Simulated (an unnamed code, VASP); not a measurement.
**TePt: VASP beside the unnamed code**

The input INCAR:

```
SYSTEM = TePt
  PREC = Accurate
  ENCUT = 520
  EDIFF = 1E-6
  ISMEAR = -1
  SIGMA = 0.05
  LREAL = .False.
  LASPH = .True.
  NELM = 60
  ALGO = Normal
  ISIF = 2
  LWAVE = .False.
  LCHARG = .False.
  GGA = PS
  NBANDS = 24
```

File KPOINTS:

```
Automatic mesh
0
Gamma
  8 8 8
  0 0 0
```

Contents of POSCAR:

```
TePt
1.0
    1.9815661262      1.1440577364      6.6610334788
   -1.9815661262      1.1440577364      6.6610334788
    0.0000000000     -2.2881154728      6.6610334788
Pt Te
2 2
Direct
    0.1296666667      0.1296666667      0.1296666667
    0.8703333333      0.8703333333      0.8703333333
    0.4020000000      0.4020000000      0.4020000000
    0.5980000000      0.5980000000      0.5980000000
```

input.yaml

```yaml
crystal:
  lattice:
    - [1.9815661262, 1.1440577364, 6.6610334788]
    - [-1.9815661262, 1.1440577364, 6.6610334788]
    - [0.0, -2.2881154728, 6.6610334788]
  atoms:
    - { symbol: Pt, position: [0.1296666667, 0.1296666667, 0.1296666667] }
    - { symbol: Pt, position: [0.8703333333, 0.8703333333, 0.8703333333] }
    - { symbol: Te, position: [0.402, 0.402, 0.402] }
    - { symbol: Te, position: [0.598, 0.598, 0.598] }
hamiltonian:
  xc: pbesol
  pseudopotentials: { kind: paw }
kpoints:
  mp_grid: { grid: [8, 8, 8] }
scf:
  occupations: { method: fermi_dirac, width: 0.05 }
output:
  forces: true
  stress: true
  eigenvalues: true
```

Alike in both runs: task single point; functional PBEsol; k mesh 8 × 8 × 8; occupations fermi-dirac, width 0.05 eV; no spin polarisation.

|  | VASP | unnamed code |
| --- | --- | --- |
| version | VASP 6.6.1 | unnamed code |
| potentials or method | VASP PAW PBE potentials, release 64 (Pt, Te) | unnamed-code PAW |
| plane-wave cutoff (eV) | 520 | 420 |
| valence electrons in the cell | 32 | 68 |

The unnamed code gave:

```
gap on the k mesh at the Fermi level (eV)                     : none
pressure (GPa)                                                : -0.3
traceless stress, the component that is largest in VASP (GPa) : -0.24
rms of the force components (eV/Å)                            : 0.086
```

Task: Which values does VASP return?

Result: gap on the k mesh at the Fermi level (eV): none; pressure (GPa): -0.5; traceless stress, the component that is largest in VASP (GPa): -0.21; rms of the force components (eV/Å): 0.085.

VASP's potentials were made for PBE, not for PBEsol. Atom by atom the forces differ by 0.003 eV/Å (rms over components). A gap of «none» marks a metal or a gap that the smearing closes. VASP's potentials hold 32 valence electrons a cell and the unnamed code's 68, so a difference there can come from the potentials and not from the codes.

Spin-orbit coupling is off throughout.

Time and hardware:

|  | VASP | unnamed code |
| --- | --- | --- |
| wall time | not given | 7.3 s |
| run on | 1 core | 1 thread |
| processor | Intel Xeon 6975P-C (Granite Rapids) | Intel Xeon at 2.3 GHz |
| launch command | `mpirun -np 1 vasp_std > vasp.out` | `dft run input.yaml --threads 1 --pin off --max-ram 3584MiB --backend cpu --events-out ev --progress --plain --runs-dir out` |

Each run was timed once on a shared host, so it is rough. A run may also have computed things that aren't shown. The unnamed code was a development build.
